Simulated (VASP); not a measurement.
# Ba (Im-3m) in VASP: single point with r2SCAN

Aim: the single point of Ba with r2SCAN.

All numbers are computed with VASP 6.6.1; they aren't measurements. Logs are shortened: lines on timing, memory, paths and dates and some standing lists are left out, and cuts for length are marked.

### Step 1. The cell of the first run

It takes space group Im-3m (No. 229, cubic). Conventional cell: a = 5.081 Å, b = 5.081 Å, c = 5.081 Å, α = 90.00°, β = 90.00°, γ = 90.00°. Ba (site symmetry m-3m) has 14 Ba at 4.40 to 5.08 Å within 5.8 Å.

### Step 2. Single point, r2SCAN

Input file POSCAR:

```
Ba
1.0
    2.5405528855      2.5405528855      2.5405528855
   -2.5405528855      2.5405528855      2.5405528855
   -2.5405528855     -2.5405528855      2.5405528855
Ba
1
Direct
    0.0000000000      0.0000000000      0.0000000000
```

Input file INCAR.step1:

```
  ALGO = Normal
  EDIFF = 1E-5
  ENCUT = 550
  GGA = PE
  GGA_COMPAT = F
  ISMEAR = -1
  LASPH = T
  LCHARG = F
  LREAL = F
  LWAVE = T
  NBANDS = 11
  NELM = 120
  PREC = Accurate
  SIGMA = 0.05
```

Input file INCAR.step2:

```
  ALGO = Normal
  EDIFF = 1E-6
  ENCUT = 550
  GGA_COMPAT = F
  ISIF = 2
  ISMEAR = -1
  ISTART = 1
  LASPH = T
  LCHARG = T
  LELF = T
  LMIXTAU = T
  LREAL = F
  LVHAR = T
  LWAVE = F
  METAGGA = R2SCAN
  NBANDS = 11
  NELM = 120
  PREC = Accurate
  SIGMA = 0.05
```

Input file KPOINTS:

```
k-points
0
Gamma
  6 6 6
```

Potentials or basis: VASP PAW PBE potentials, release 64 (Ba_sv).

On the command line:

```console
cat potpaw_PBE.64/Ba_sv/POTCAR > POTCAR
cp INCAR.step1 INCAR
mpirun -np 1 vasp_std > vasp.out
cp INCAR.step2 INCAR
mpirun -np 1 vasp_std > vasp.out
```

OUTCAR:

```text
EDIFF = 1E-6
   ENCUT = 550
   ISIF = 2
   ISMEAR = -1
   ISTART = 1
   LASPH = T
   LREAL = F
   METAGGA = R2SCAN
   NELM = 120
   PREC = Accurate

 ion  position               nearest neighbor table
   1  0.000  0.000  0.000-

  LATTYP: Found a body centered cubic cell.
 ALAT       =     5.0811057710

  Lattice vectors:

 A1 = (   2.5405528855,  -2.5405528855,  -2.5405528855)
 A2 = (   2.5405528855,   2.5405528855,   2.5405528855)
 A3 = (  -2.5405528855,  -2.5405528855,   2.5405528855)

Analysis of symmetry for initial positions (statically):
=====================================================================
 Subroutine PRICEL returns:
 Original cell was already a primitive cell.

 Routine SETGRP: Setting up the symmetry group for a
 body centered cubic supercell.

 Subroutine GETGRP returns: Found 48 space group operations
 (whereof 48 operations were pure point group operations)
 out of a pool of 48 trial point group operations.

The static configuration has the point symmetry O_h .

Analysis of symmetry for dynamics (positions and initial velocities):
=====================================================================
 Subroutine PRICEL returns:
 Original cell was already a primitive cell.

 Routine SETGRP: Setting up the symmetry group for a
 body centered cubic supercell.

 Subroutine GETGRP returns: Found 48 space group operations
 (whereof 48 operations were pure point group operations)
 out of a pool of 48 trial point group operations.

The dynamic configuration has the point symmetry O_h .

 Subroutine INISYM returns: Found 48 space group operations
 (whereof 48 operations are pure point group operations),
 and found     1 'primitive' translations

----------------------------------------------------------------------------------------

                                     Primitive cell

  volume of cell :      65.5911

  direct lattice vectors                    reciprocal lattice vectors
     2.540552885  2.540552885  2.540552885     0.196807554  0.000000000  0.196807554
    -2.540552885  2.540552885  2.540552885    -0.196807554  0.196807554  0.000000000
    -2.540552885 -2.540552885  2.540552885     0.000000000 -0.196807554  0.196807554

  length of vectors
     4.400366677  4.400366677  4.400366677     0.278327912  0.278327912  0.278327912

  position of ions in fractional coordinates (direct lattice)
     0.000000000  0.000000000  0.000000000

  ion indices of the primitive-cell ions
   primitive index   ion index
                 1           1

----------------------------------------------------------------------------------------

 KPOINTS: k-points

Automatic generation of k-mesh.
 Grid dimensions read from file:
 generate k-points for:    6    6    6

 Generating k-lattice:

  Cartesian coordinates                     Fractional coordinates (reciprocal lattice)
     0.032801259  0.000000000  0.032801259     0.166666667  0.000000000  0.000000000
    -0.032801259  0.032801259  0.000000000     0.000000000  0.166666667  0.000000000
     0.000000000 -0.032801259  0.032801259     0.000000000  0.000000000  0.166666667

  Length of vectors
     0.046387985  0.046387985  0.046387985

  Shift w.r.t. Gamma in fractional coordinates (k-lattice)
     0.000000000  0.000000000  0.000000000

 Subroutine IBZKPT returns following result:
 ===========================================

 Found     16 irreducible k-points:

 Following reciprocal coordinates:
            Coordinates               Weight
  0.000000  0.000000  0.000000      1.000000
  0.166667  0.000000  0.000000     12.000000
  0.333333  0.000000  0.000000     12.000000
  0.500000  0.000000  0.000000      6.000000
  0.333333  0.166667  0.000000     24.000000
  0.500000  0.166667  0.000000     48.000000
[... 8 lines left out ...]
  0.500000  0.333333  0.333333     12.000000
  0.500000  0.500000  0.500000      1.000000
   k-points           NKPTS =     16   k-points in BZ     NKDIM =     16   number of bands    NBANDS=     11
   number of dos      NEDOS =    301   number of ions     NIONS =      1
   total plane-waves  NPLWV =  46656
   dimension x,y,z NGX =    36 NGY =   36 NGZ =   36
   dimension x,y,z NGXF=    72 NGYF=   72 NGZF=   72
   ions per type =               1
   NGX,Y,Z   is equivalent  to a cutoff of  13.60, 13.60, 13.60 a.u.
   NGXF,Y,Z  is equivalent  to a cutoff of  27.20, 27.20, 27.20 a.u.
 SYSTEM =  unknown system
   PREC   = accura    normal or accurate (medium, high low for compatibility)
   ISTART =      1    job   : 0-new  1-cont  2-samecut
   ICHARG =      0    charge: 1-file 2-atom 10-const
   ISPIN  =      1    spin polarized calculation?
   LNONCOLLINEAR =      F non collinear calculations
   LSORBIT =      F    spin-orbit coupling
   LASPH  =      T    aspherical Exc in radial PAW
   ENCUT  =  550.0 eV  40.42 Ry    6.36 a.u.   8.41  8.41  8.41*2*pi/ulx,y,z
   NELM   =    120;   NELMIN=  2; NELMDL=  0     # of ELM steps
   EDIFF  = 0.1E-05   stopping-criterion for ELM
   LREAL  =      F    real-space projection
   EDIFFG = 0.1E-04   stopping-criterion for IOM
   NSW    =      0    number of steps for IOM
   IBRION =     -1    ionic relax: 0-MD 1-quasi-New 2-CG
   NFREE  =      0    steps in history (QN), initial steepest desc. (CG)
   ISIF   =      2    stress and relaxation
   ISYM   =      2    0-nonsym 1-usesym 2-fastsym
   POTIM  = 0.5000    time-step for ionic-motion
   TEBEG  =    0.0;   TEEND  =   0.0 temperature during run
   PSTRESS=    0.0 pullay stress
   NELECT =      10.0000    total number of electrons
   NUPDOWN=      -1.0000    fix difference up-down
   EMIN   =  10.00;   EMAX   =-10.00  energy-range for DOS
   EFERMI =   0.00;   METHOD = LEGACY
   ISMEAR =    -1;   SIGMA  =   0.05  broadening in eV -4-tet -1-fermi 0-gaus
   EFERMI_NEDOS =   21; number of points for ismear=-14 and -15
   IALGO  =     38    algorithm
   IMIX   =      4    mixing-type and parameters
     AMIX     =   0.40;   BMIX     =  1.00
     AMIX_MAG =   1.60;   BMIX_MAG =  1.00
  volume/ion in A,a.u.               =      65.59       442.63
  Fermi-wavevector in a.u.,A,eV,Ry     =   0.874567  1.652693 10.406662  0.764868
  Thomas-Fermi vector in A             =   1.994116
   LORBIT       =      0    0 simple, 1 ext, 2 COOP (PROOUT), +10 PAW based schemes
   METAGGA = R2SCAN    functional components
   LHFCALC =     F    Hartree Fock is set to
   AEXX    =    0.0000 exact exchange contribution
   IVDW    =     0    specifies the selected vdW correction
   LEPSILON=     F    determine dielectric tensor
   LRPA    =     F    only Hartree local field effects (RPA)
 non-spin polarized calculation
  energy-cutoff  :      550.00
  volume of cell :       65.59
 maximum number of plane-waves:      1961
 NGX is ok and might be reduce to    36

 number of electron       9.9999999 magnetization

 Free energy of the ion-electron system (eV)
  ---------------------------------------------------
  ext. energy  EPLUGINS =         0.00000000
  ---------------------------------------------------
  free energy    TOTEN  =       -26.43746060 eV

  energy without entropy =      -26.42701454  energy(sigma->0) =      -26.43223757

 E-fermi :   1.6330     XC(G=0):  -7.6933

 val. band max:        1.4731197702   @ k =   0.5000   0.3333   0.1667
 cond. band min:       1.6413186497   @ k =   0.3333   0.3333   0.3333
 fundamental gap:      0.1681988796
 Fermi energy:         1.6330428353

 k-point     1 :       0.0000    0.0000    0.0000
  band No.  band energies     occupation
      1     -28.3967      2.00000
      2     -12.9484      2.00000
      3     -12.9484      2.00000
      4     -12.9484      2.00000
      5      -1.2709      2.00000
      6       3.6853      0.00000
      7       3.6853      0.00000
      8       3.6853      0.00000
      9       4.9824      0.00000
     10       4.9824      0.00000
     11       8.7623      0.00000

 k-point     2 :       0.1667    0.0000    0.0000
  band No.  band energies     occupation
      1     -28.3869      2.00000
      2     -13.0583      2.00000
      3     -12.9816      2.00000
      4     -12.9494      2.00000
      5      -0.7722      2.00000
      6       3.2953      0.00000
      7       3.3044      0.00000
      8       4.1975      0.00000
      9       4.6621      0.00000
     10       4.9727      0.00000
     11       9.2077      0.00000

 k-point     3 :       0.3333    0.0000    0.0000
  band No.  band energies     occupation
      1     -28.3673      2.00000
      2     -13.2666      2.00000
      3     -13.0466      2.00000
      4     -12.9515      2.00000
      5       0.3035      2.00000
      6       2.5686      0.00000
      7       2.7152      0.00000
      8       4.9639      0.00000
      9       5.2024      0.00000
     10       5.6106      0.00000
     11       8.3473      0.00000

 k-point     4 :       0.5000    0.0000    0.0000
  band No.  band energies     occupation
      1     -28.3575      2.00000
      2     -13.3656      2.00000
      3     -13.0785      2.00000
      4     -12.9526      2.00000
      5       0.7431      2.00000
      6       2.4820      0.00000
      7       2.6796      0.00000
      8       5.0158      0.00000
      9       5.5631      0.00000
     10       6.9488      0.00000
     11       7.3771      0.00000
[... 127 lines left out ...]
 k-point    14 :       0.3333    0.3333    0.3333
  band No.  band energies     occupation
      1     -28.3441      2.00000
      2     -13.2222      2.00000
      3     -13.1578      2.00000
      4     -13.1578      2.00000
      5       1.2094      1.99958
      6       1.6413      0.91743
      7       4.1435      0.00000
      8       4.1435      0.00000
      9       4.9920      0.00000
     10       5.5024      0.00000
     11       9.6292      0.00000

 k-point    15 :       0.5000    0.3333    0.3333
  band No.  band energies     occupation
      1     -28.3363      2.00000
      2     -13.2655      2.00000
      3     -13.1939      2.00000
      4     -13.1643      2.00000
      5       1.2796      1.99830
      6       1.3443      1.99381
      7       4.1778      0.00000
      8       4.3672      0.00000
      9       6.1542      0.00000
     10       6.5865      0.00000
     11       7.5829      0.00000

 k-point    16 :       0.5000    0.5000    0.5000
  band No.  band energies     occupation
      1     -28.3292      2.00000
      2     -13.2312      2.00000
      3     -13.2312      2.00000
      4     -13.2312      2.00000
      5       1.0280      1.99999
      6       1.0280      1.99999
      7       6.0885      0.00000
      8       6.0886      0.00000
      9       6.0886      0.00000
     10       6.4781      0.00000
     11       6.4781      0.00000

------------------------ aborting loop because EDIFF is reached ----------------------------------------

  FORCE on cell =-STRESS in cart. coord.  units (eV):
  Direction    XX          YY          ZZ          XY          YZ          ZX
  --------------------------------------------------------------------------------------
  -------------------------------------------------------------------------------------
  Total        0.0229057      0.0229057      0.0229057     -0.0000000     -0.0000000     -0.0000000
  in kB        0.5595119      0.5595119      0.5595119     -0.0000000     -0.0000000     -0.0000000
  external PRESSURE =       0.5595119 kB  Pullay stress =       0.0000000 kB

 VOLUME and BASIS-vectors are now :
 -----------------------------------------------------------------------------
  energy-cutoff  :      550.00
  volume of cell :       65.59
      direct lattice vectors                 reciprocal lattice vectors
     2.540552885  2.540552885  2.540552885     0.196807554  0.000000000  0.196807554
    -2.540552885  2.540552885  2.540552885    -0.196807554  0.196807554  0.000000000
    -2.540552885 -2.540552885  2.540552885     0.000000000 -0.196807554  0.196807554

 POSITION                                       TOTAL-FORCE (eV/Angst)
 -----------------------------------------------------------------------------------
      0.00000      0.00000      0.00000        -0.000000      0.000000      0.000000
 -----------------------------------------------------------------------------------
    total drift:                                0.000000      0.000000      0.000000

  FREE ENERGIE OF THE ION-ELECTRON SYSTEM (eV)
  ---------------------------------------------------
  free  energy   TOTEN  =       -26.4374606029 eV

  energy  without entropy=      -26.4270145448  energy(sigma->0) =      -26.43223757
```

It took 58 s on 1 thread of Intel Xeon 8481C, shared host; peak memory 0.21 GiB.

What came out:

| Quantity | Value |
| --- | --- |
| Free energy | -26.4375 eV |
| Pressure | 0.1 GPa |
| Band gap on the k mesh | zero (bands 5 and 6 overlap by 0.81 eV) |

Caveat: the PAW data sets were made with another functional, which shifts forces and pressure a little; spin-orbit coupling is left out, which moves the levels of the heavy elements.

The gap in the log of VASP goes by the Fermi energy; the results here count the filled bands.